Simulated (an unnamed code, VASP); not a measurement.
Two plane-wave programs on TaAl4

```
CELL_PARAMETERS angstrom
-3.11843 3.11843 2.89678
3.11843 -3.11843 2.89678
3.11843 3.11843 -2.89678
ATOMIC_POSITIONS crystal
Ta 0.97929 0.97929 0.00000
Al 0.01902 0.49166 0.00000
Al 0.49166 0.01902 0.00000
Al 0.49166 0.49166 0.47264
Al 0.01902 0.01902 0.52736
```

Alike in both runs: task single point; functional PBE; k mesh 10 × 10 × 10; occupations gaussian, width 0.1 eV; collinear spin.

|  | VASP | unnamed code |
| --- | --- | --- |
| version | VASP 6.6.1 | unnamed code |
| potentials or method | VASP PAW PBE potentials, release 64 (Ta_pv, Al) | scalar-relativistic, plane waves, PAW |
| plane-wave cutoff (eV) | 500 | 420 |
| valence electrons in the cell | 23 | 25 |

|  | VASP | unnamed code | unnamed code less VASP |
| --- | --- | --- | --- |
| gap on the k mesh at the Fermi level (eV) | none | none | - |
| pressure (GPa) | 0.0 | 0.0 | +0.01 |

A gap of «none» marks a metal or a gap that the smearing closes. VASP's potentials hold 23 valence electrons a cell and the unnamed code's 25, so a difference there can come from the potentials and not from the codes. The unnamed code's warnings: no starting moments, stability check not made.

Spin-orbit coupling is off throughout.

How long it took:

|  | VASP | unnamed code |
| --- | --- | --- |
| wall time | not given | 41 s |
| run on | 1 core | 1 thread |
| processor | virtual AMD Turin | Intel Xeon at 2.7 GHz |
| launch command | `mpirun -np 1 vasp_std > vasp.out` | `dft run input.yaml --threads 1 --pin off --max-ram 2560MiB --backend cpu --events-out ev --progress --plain --runs-dir out` |

Each run was timed once on a shared host, so it is rough. A time includes anything else that the run computed. The unnamed code was a development build. These times show the scale of the cost.
